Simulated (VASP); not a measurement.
Input of a VASP 6.6.1 run:

Contents of INCAR:

```
SYSTEM = CdSe
ALGO = Normal
EDIFF = 1E-8
ENCUT = 400
GGA = PE
GGA_COMPAT = .FALSE.
ISIF = 2
ISMEAR = -1
LASPH = .TRUE.
LCHARG = .FALSE.
LEFG = .TRUE.
LREAL = .FALSE.
LWAVE = .FALSE.
NBANDS = 16
NELM = 120
PREC = Accurate
SIGMA = 0.03
```

File KPOINTS:

```
k-points
0
G
  8 8 8
  0 0 0
```

POSCAR

```
CdSe
1.0
    0.0000000000      2.9781630626      3.0702711986
    2.9781630626      0.0000000000      3.0702711986
    2.9781630626      2.9781630626      0.0000000000
Cd Se
1 1
Direct
    0.0000000000      0.0000000000      0.0000000000
    0.2500000000      0.2500000000      0.2500000000
```

Potentials or basis: VASP PAW PBE potentials, release 64 (Cd, Se).

The run is started by

```bash
$ cat potpaw_PBE.64/Cd/POTCAR potpaw_PBE.64/Se/POTCAR > POTCAR
$ mpirun -np 1 vasp_std > vasp.out
```

Question: What does it give for the band gap on the k mesh?

Answer: 0.64 eV.

Question: Predict the pressure.

Answer: 4.8 GPa.

Stress tensor (GPa, compression positive):
```
4.91 0.00 0.00
0.00 4.91 0.00
0.00 0.00 4.50
```

Caveat: the cell differs from its parent crystal (equal xx and yy strain of -3 %); the cell stands under pressure; semilocal functionals underestimate gaps, and a narrow one can read as zero; without QUAD_EFG the Cq values of the log hold for a quadrupole moment of 1 mb, not for the nuclei.

Timing: the VASP run behind this (2 atoms in its input) took 50 s (wall time) on one MPI rank of Intel Xeon Platinum 8259CL (Skylake/Cascade Lake). The host was shared, so the time is rough.
